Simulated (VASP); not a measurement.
# Si7Ge (P1) in VASP: further runs

Si7Ge is run at these levels: r2SCAN; tasks: single point.

Everything below comes from runs of VASP 6.6.1. Logs are shortened: lines on timing, memory, paths and dates and some standing lists are left out, and cuts for length are marked.

### 1 The cell of the first run

The typed cell holds 16 atoms: a = 5.468 Å, b = 5.468 Å, c = 11.153 Å, α = 90.00°, β = 78.69°, γ = 90.00°.

### 2 Single point, r2SCAN (the part above a cut slid along it)

Input file POSCAR:

```
Si7Ge
1.0
    0.0000000000     -5.4679684317      0.0000000000
    0.0000000000      0.0000000000     -5.4679684317
   10.9359368634     -2.1871873727      0.0000000000
Si Ge
14 2
Direct
    0.7223230902      0.7475692418      0.0631153791
    0.5223230902      0.7475692418      0.5631153791
    0.1252400000      0.5000000000      0.9369000000
    0.3252400000      0.5000000000      0.4369000000
    0.4252400000      0.0000000000      0.1869000000
    0.2252400000      0.0000000000      0.6869000000
   -0.0747600000      0.5000000000      0.1869000000
   -0.2747600000      0.5000000000      0.6869000000
    0.6232953934      0.2524307582      0.3106846209
    0.4232953934      0.2524307582      0.8106846209
    0.1281569098      0.7475692418      0.3106846209
   -0.0718430902      0.7475692418      0.8106846209
    0.2271846066      0.2524307582      0.0631153791
    0.0271846066      0.2524307582      0.5631153791
   -0.3747600000      0.0000000000      0.9369000000
   -0.1747600000      0.0000000000      0.4369000000
```

Input file INCAR.step1:

```
ALGO = Normal ; EDIFF = 1E-4
ENCUT = 520 ; GGA = PE
ISMEAR = 0 ; KPAR = 4
LASPH = True ; LCHARG = False
LREAL = Auto ; LWAVE = True
NBANDS = 56 ; NELM = 60
PREC = Accurate ; SIGMA = 0.05
```

Input file INCAR.step2:

```
ALGO = Normal ; EDIFF = 1E-6
ENCUT = 520 ; ISIF = 2
ISMEAR = 0 ; ISTART = 1
KPAR = 4 ; LASPH = True
LCHARG = False ; LMIXTAU = True
LREAL = Auto ; LWAVE = False
METAGGA = R2SCAN ; NBANDS = 56
NELM = 60 ; PREC = Accurate
SIGMA = 0.05
```

Input file KPOINTS:

```
k-points
0
Gamma
  6 6 3
```

Potentials or basis: VASP PAW PBE potentials, release 64 (Si, Ge_d).

Run with:

```bash
> cat potpaw_PBE.64/Si/POTCAR potpaw_PBE.64/Ge_d/POTCAR > POTCAR
> cp INCAR.step1 INCAR
> mpirun -np 4 vasp_std > vasp.out
> cp INCAR.step2 INCAR
> mpirun -np 4 vasp_std > vasp.out
```

OUTCAR:

```text
EDIFF = 1E-6
   ENCUT = 520
   ISIF = 2
   ISMEAR = 0
   ISTART = 1
   LASPH = True
   LREAL = Auto
   METAGGA = R2SCAN
   NELM = 60
   PREC = Accurate

 ion  position               nearest neighbor table
   1  0.722  0.748  0.063-  15 2.11   7 2.36   5 2.36   3 2.73  12 2.82
   2  0.522  0.748  0.563-   8 2.36   6 2.36   4 2.36  16 2.39
   3  0.125  0.500  0.937-  13 2.11  10 2.36  12 2.36   1 2.73   7 2.79
   4  0.325  0.500  0.437-  14 2.36   9 2.36   2 2.36  11 2.36
   5  0.425  0.000  0.187-   9 2.36  13 2.36  11 2.36   1 2.36  15 2.79
   6  0.225  0.000  0.687-  10 2.36  14 2.36  12 2.36   2 2.36
   7  0.925  0.500  0.187-  11 2.36   1 2.36   9 2.36  13 2.36   3 2.79
   8  0.725  0.500  0.687-  12 2.36   2 2.36  10 2.36  14 2.36
   9  0.623  0.252  0.311-   4 2.36   5 2.36   7 2.36  16 2.39
  10  0.423  0.252  0.811-   3 2.36   6 2.36   8 2.36  15 2.39  13 2.81
  11  0.128  0.748  0.311-   7 2.36   5 2.36   4 2.36  16 2.39
  12  0.928  0.748  0.811-   8 2.36   6 2.36   3 2.36  15 2.39   1 2.82
  13  0.227  0.252  0.063-   3 2.11   5 2.36   7 2.36  15 2.72  10 2.81
  14  0.027  0.252  0.563-   4 2.36   6 2.36   8 2.36  16 2.39
  15  0.625  0.000  0.937-   1 2.11  12 2.39  10 2.39  13 2.72   5 2.79
  16  0.825  0.000  0.437-   2 2.39  11 2.39  14 2.39   9 2.39

  LATTYP: Found a simple monoclinic cell.
 ALAT       =     5.4679684317
 B/A-ratio  =     1.0000000000
 C/A-ratio  =     2.0396078054
 COS(beta)  =    -0.1961161351

  Lattice vectors:

 A1 = (   0.0000000000,  -5.4679684317,   0.0000000000)
 A2 = (   0.0000000000,   0.0000000000,   5.4679684317)
 A3 = ( -10.9359368634,   2.1871873727,   0.0000000000)

Analysis of symmetry for initial positions (statically):
=====================================================================
 Subroutine PRICEL returns:
 Original cell was already a primitive cell.

 Routine SETGRP: Setting up the symmetry group for a
 simple monoclinic supercell.

 Subroutine GETGRP returns: Found  1 space group operations
 (whereof  1 operations were pure point group operations)
 out of a pool of  4 trial point group operations.

The static configuration has the point symmetry C_1 .

Analysis of symmetry for dynamics (positions and initial velocities):
=====================================================================
 Subroutine PRICEL returns:
 Original cell was already a primitive cell.

 Routine SETGRP: Setting up the symmetry group for a
 simple monoclinic supercell.

 Subroutine GETGRP returns: Found  1 space group operations
 (whereof  1 operations were pure point group operations)
 out of a pool of  4 trial point group operations.

The dynamic configuration has the point symmetry C_1 .
[... 136 lines left out ...]
   TEBEG  =    0.0;   TEEND  =   0.0 temperature during run
   PSTRESS=    0.0 pullay stress
   NELECT =      84.0000    total number of electrons
   NUPDOWN=      -1.0000    fix difference up-down
   EMIN   =  10.00;   EMAX   =-10.00  energy-range for DOS
   EFERMI =   0.00;   METHOD = LEGACY
   ISMEAR =     0;   SIGMA  =   0.05  broadening in eV -4-tet -1-fermi 0-gaus
   EFERMI_NEDOS =   21; number of points for ismear=-14 and -15
   IALGO  =     38    algorithm
   IMIX   =      4    mixing-type and parameters
     AMIX     =   0.40;   BMIX     =  1.00
     AMIX_MAG =   1.60;   BMIX_MAG =  1.00
  volume/ion in A,a.u.               =      20.44       137.91
  Fermi-wavevector in a.u.,A,eV,Ry     =   1.040715  1.966667 14.736311  1.083088
  Thomas-Fermi vector in A             =   2.175304
   LORBIT       =      0    0 simple, 1 ext, 2 COOP (PROOUT), +10 PAW based schemes
   METAGGA = R2SCAN    functional components
   LHFCALC =     F    Hartree Fock is set to
   AEXX    =    0.0000 exact exchange contribution
   IVDW    =     0    specifies the selected vdW correction
   LEPSILON=     F    determine dielectric tensor
   LRPA    =     F    only Hartree local field effects (RPA)
 non-spin polarized calculation
 Gauss-broadening in eV      SIGMA  =   0.05
  energy-cutoff  :      520.00
  volume of cell :      326.97
 maximum number of plane-waves:      8852
 NGX is ok and might be reduce to    42

 number of electron      84.0000009 magnetization

 Free energy of the ion-electron system (eV)
  ---------------------------------------------------
  ext. energy  EPLUGINS =         0.00000000
  ---------------------------------------------------
  free energy    TOTEN  =      -143.16277888 eV

  energy without entropy =     -143.15431999  energy(sigma->0) =     -143.15854944

 E-fermi :   5.8128     XC(G=0): -10.0034

 val. band max:        5.8086924086   @ k =   0.3333   0.5000   0.0000
 cond. band min:       5.8259685195   @ k =   0.0000   0.0000   0.3333
 fundamental gap:      0.0172761109
 Fermi energy:         5.8128228518

 k-point     1 :       0.0000    0.0000    0.0000
  band No.  band energies     occupation
      1     -19.7256      2.00000
      2     -19.6673      2.00000
      3     -19.6428      2.00000
      4     -19.6324      2.00000
      5     -19.6237      2.00000
      6     -19.2989      2.00000
[... 1357 lines left out ...]
     53       9.5623      0.00000
     54       9.6452      0.00000

 [... further k-points ...]

 [bands above 54 left out]

------------------------ aborting loop because EDIFF is reached ----------------------------------------

  FORCE on cell =-STRESS in cart. coord.  units (eV):
  Direction    XX          YY          ZZ          XY          YZ          ZX
  --------------------------------------------------------------------------------------
  -------------------------------------------------------------------------------------
  Total       14.6386307      0.6034846     -0.8009508      4.8192631     -2.1789902      0.4300935
  in kB       71.7303657      2.9571189     -3.9247176     23.6147430    -10.6772123      2.1074895
  external PRESSURE =      23.5875890 kB  Pullay stress =       0.0000000 kB

 VOLUME and BASIS-vectors are now :
 -----------------------------------------------------------------------------
  energy-cutoff  :      520.00
  volume of cell :      326.97
      direct lattice vectors                 reciprocal lattice vectors
     0.000000000 -5.467968432  0.000000000    -0.036576656 -0.182883280  0.000000000
     0.000000000  0.000000000 -5.467968432     0.000000000  0.000000000 -0.182883280
    10.935936863 -2.187187373  0.000000000     0.091441640  0.000000000  0.000000000

 POSITION                                       TOTAL-FORCE (eV/Angst)
 -----------------------------------------------------------------------------------
      0.69023     -4.08769     -4.08769         2.445264     -0.257092      1.413324
      6.15819     -4.08769     -4.08769         0.071288      0.141332     -0.064037
     10.24588     -2.73398     -2.73398        -1.966451      0.092449     -0.888194
      4.77791     -2.73398     -2.73398        -0.041040     -0.068981      0.128137
      2.04393     -2.73398      0.00000         0.898208     -0.100641      0.281215
      7.51190     -2.73398      0.00000        -0.181069     -0.330701      0.271527
[... 8 lines left out ...]
     10.24588     -5.46797      0.00000        -2.468617      0.235652     -1.541954
      4.77791     -5.46797      0.00000        -0.038482     -0.090680      0.112714
 -----------------------------------------------------------------------------------
    total drift:                                0.001496      0.002014     -0.007659

  FREE ENERGIE OF THE ION-ELECTRON SYSTEM (eV)
  ---------------------------------------------------
  free  energy   TOTEN  =      -143.1627788831 eV

  energy  without entropy=     -143.1543199949  energy(sigma->0) =     -143.15854944
```

OUTCAR.step1:

```text
EDIFF = 1E-4
   ENCUT = 520
   GGA = PE
   ISMEAR = 0
[... 1642 lines left out ...]
      2.04393     -2.73398      0.00000         0.859164     -0.103835      0.280077
      7.51190     -2.73398      0.00000        -0.186229     -0.299645      0.245547
[... 8 lines left out ...]
     10.24588     -5.46797      0.00000        -2.435690      0.420641     -1.765121
      4.77791     -5.46797      0.00000        -0.053104     -0.090200      0.111888
 -----------------------------------------------------------------------------------
    total drift:                               -0.003343     -0.000737     -0.002452

  FREE ENERGIE OF THE ION-ELECTRON SYSTEM (eV)
  ---------------------------------------------------
  free  energy   TOTEN  =       -78.1688339200 eV

  energy  without entropy=      -78.1593056634  energy(sigma->0) =      -78.16406979
```

OSZICAR.step1:

```text
N       E                     dE             d eps       ncg     rms          rms(c)
DAV:   1     0.571385010768E+03    0.57139E+03   -0.33949E+04  8584   0.193E+03
DAV:   2     0.189477794553E+02   -0.55244E+03   -0.51889E+03  6616   0.554E+02
DAV:   3    -0.736652768519E+02   -0.92613E+02   -0.89301E+02  7472   0.136E+02
DAV:   4    -0.796268236766E+02   -0.59615E+01   -0.58976E+01  7872   0.418E+01
DAV:   5    -0.798214929653E+02   -0.19467E+00   -0.19428E+00  8056   0.723E+00    0.133E+01
DAV:   6    -0.785611788797E+02    0.12603E+01   -0.11936E+00  7480   0.385E+00    0.781E+00
DAV:   7    -0.781792062632E+02    0.38197E+00   -0.17961E+00  7792   0.396E+00    0.982E-01
DAV:   8    -0.781662097312E+02    0.12997E-01   -0.22977E-01  7408   0.220E+00    0.623E-01
DAV:   9    -0.781681005730E+02   -0.18908E-02   -0.15005E-02  7976   0.478E-01    0.343E-01
DAV:  10    -0.781684963895E+02   -0.39582E-03   -0.24521E-03  7704   0.198E-01    0.132E-01
DAV:  11    -0.781688247881E+02   -0.32840E-03   -0.72502E-04  7360   0.107E-01    0.404E-02
DAV:  12    -0.781688339200E+02   -0.91318E-05   -0.11780E-04  4800   0.546E-02
   1 F= -.78168834E+02 E0= -.78164070E+02  d E =-.952826E-02
```

Run time: 35 min. Hardware: 4 MPI ranks of Oxide Virtual Turin-like, shared host; peak memory 0.82 GiB.

What came out:

```yaml
Free_energy: -143.1628 eV
Pressure: 2.4 GPa
Largest_force: 2.920 eV/Å
Band_gap_on_the_k_mesh: zero (bands 42 and 43 overlap by 0.73 eV)
```

Forces in eV/Å, atoms in the order of the input:
```
Si   2.445 -0.257  1.413
Si   0.071  0.141 -0.064
Si  -1.966  0.092 -0.888
Si  -0.041 -0.069  0.128
Si   0.898 -0.101  0.281
Si  -0.181 -0.331  0.272
Si   0.686 -0.151  0.225
Si  -0.182 -0.333  0.294
Si   0.145  0.389 -0.358
Si  -0.884  0.263 -0.330
Si   0.149  0.257 -0.221
Si  -0.864 -0.173  0.089
Si   2.157  0.090  0.770
Si   0.074  0.037 -0.182
Ge  -2.469  0.236 -1.542
Ge  -0.038 -0.091  0.113
```

Levels at points of the mesh, in eV from the Fermi level:
```tsv
k point	band 39	band 40	band 41	band 42	band 43	band 44	band 45	band 46
(0.00, 0.00, 0.00)	-1.24	-1.19	-1.09	-0.45	-0.24	-0.21	-0.12	0.81
(0.50, 0.00, 0.00)	-1.44	-1.38	-0.15	-0.08	0.58	0.74	1.14	1.26
(0.00, 0.50, 0.00)	-1.39	-1.31	-0.44	-0.33	0.94	1.00	1.37	1.41
(0.50, 0.50, 0.00)	-1.53	-0.59	-0.11	0.03	0.21	0.54	0.92	1.78
```

Caveat: the cell differs from its parent crystal (the part above a cut slid along it); the stress differs along the axes, from -0 to 7 GPa; semilocal functionals underestimate gaps, and a narrow one can read as zero; the PAW data sets were made with another functional, which shifts forces and pressure a little.

(Part 1 of 2 ends here.)

The gap in the log of VASP goes by the Fermi energy; the results here count the filled bands.